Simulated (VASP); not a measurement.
Here is a VASP 6.6.1 calculation.

The input INCAR:

```
PREC = Accurate
ENCUT = 520
EDIFF = 1E-8
ISMEAR = -1
SIGMA = 0.08
LREAL = F
LASPH = T
NELM = 60
ALGO = Normal
ISIF = 2
LWAVE = F
LCHARG = F
GGA = PE
LEFG = T
NBANDS = 10
```

The input KPOINTS:

```
regular mesh
0
Gamma
  10 10 10
```

POSCAR

```
Rb
1.0
    4.6017171955      0.0000000000      0.0000000000
    0.0000000000      4.6017171955      0.0000000000
    0.0000000000      0.0000000000      4.6709152313
Rb
1
Direct
    0.0000000000      0.0000000000      0.0000000000
```

Potentials or basis: VASP PAW PBE potentials, release 64 (Rb_sv).

Run with:

```console
$ cat potpaw_PBE.64/Rb_sv/POTCAR > POTCAR
$ mpirun -np 1 vasp_std > vasp.out
```

**Question.** Predict the pressure.

**Answer.** 0.0 GPa.

Electric field gradients, principal values (V/Å²):
| atom | least | middle | greatest (by size) |
| --- | --- | --- | --- |
| 1 Rb | 0.219 | 0.219 | -0.439 |

Caveat: without QUAD_EFG the Cq values of the log hold for a quadrupole moment of 1 mb, not for the nuclei.

Time and hardware: the VASP run behind this took 33 s on one MPI rank of Intel Xeon 6975P-C (Granite Rapids). The host was shared, so the time is rough.
